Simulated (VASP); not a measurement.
Input of a VASP 6.6.1 run:

The input INCAR:

```
SYSTEM = Zr
ALGO = Normal
EDIFF = 1E-7
ENCUT = 520
GGA = PE
ISIF = 2
ISMEAR = -1
LASPH = .TRUE.
LCHARG = .TRUE.
LELF = .TRUE.
LREAL = .FALSE.
LVHAR = .TRUE.
LWAVE = .FALSE.
NBANDS = 12
NELM = 80
PREC = Accurate
SIGMA = 0.1
```

Contents of KPOINTS:

```
k-points
0
G
  18 18 17
  0 0 0
```

Contents of POSCAR:

```
Zr
1.0
    2.4220109180      0.0000000000      0.0000000000
   -1.2110054590      2.0975229832      0.0000000000
    0.0000000000      0.0000000000      2.3447769584
Zr
1
Direct
    0.0000000000      0.0000000000      0.0000000000
```

Potentials or basis: VASP PAW PBE potentials, release 64 (Zr_sv).

Launch:

```console
$ cat potpaw_PBE.64/Zr_sv/POTCAR > POTCAR
$ mpirun -np 1 vasp_std > vasp.out
```

(1) What does it give for the pressure?

(2) What does it give for the band gap on the k mesh?

Answers

(1) 202.0 GPa.

(2) zero (bands 6 and 7 overlap by 3.78 eV).

Caveat: the cell stands under pressure.

The PBE single point behind this took 34 s (wall time) on one MPI rank of Intel Xeon Platinum 8488C (Sapphire Rapids). The host was shared with other jobs, which can slow a run.
